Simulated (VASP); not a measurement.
A run of VASP 6.6.1:

INCAR

```
SYSTEM = LaAs
PREC = Accurate ; ENCUT = 400
EDIFF = 1E-6 ; ISMEAR = 0
SIGMA = 0.01 ; LREAL = .FALSE.
LASPH = .TRUE. ; NELM = 200
ALGO = Normal ; ISIF = 2
LWAVE = .FALSE. ; LCHARG = .TRUE.
LDIPOL = .TRUE. ; IDIPOL = 3
DIPOL = 0.5 0.5 0.500 ; GGA = PE
IVDW = 12 ; LELF = .TRUE.
LVHAR = .TRUE. ; LVACPOTAV = .TRUE.
NBANDS = 15 ; GGA_COMPAT = .FALSE.
LMAXMIX = 6 ; NELMDL = -8
```

KPOINTS

```
Automatic mesh
0
G
  8 8 1
  0 0 0
```

Contents of POSCAR:

```
LaAs
1.0
    4.2001342927      0.0000000000      0.0000000000
    0.0000000000      4.2001342927      0.0000000000
    0.0000000000      0.0000000000     28.0000000000
La As
1 1
Direct
    0.0000000000      0.0000000000      0.4999943016
    0.5000000000      0.5000000000      0.5000056984
```

Potentials or basis: VASP PAW PBE potentials, release 64 (La, As).

The run is started by

```console
$ cat potpaw_PBE.64/La/POTCAR potpaw_PBE.64/As/POTCAR > POTCAR
$ mpirun -np 1 vasp_std > vasp.out
```

Hardware: 1 thread of Intel Xeon 8481C, on a shared host.

Question: How long does it take, and how much memory?

Answer: Run time: 2.9 min on 1 thread of Intel Xeon 8481C, with other jobs on the host, peak memory 0.45 GiB. Counts: scf iterations 27, k points 15.
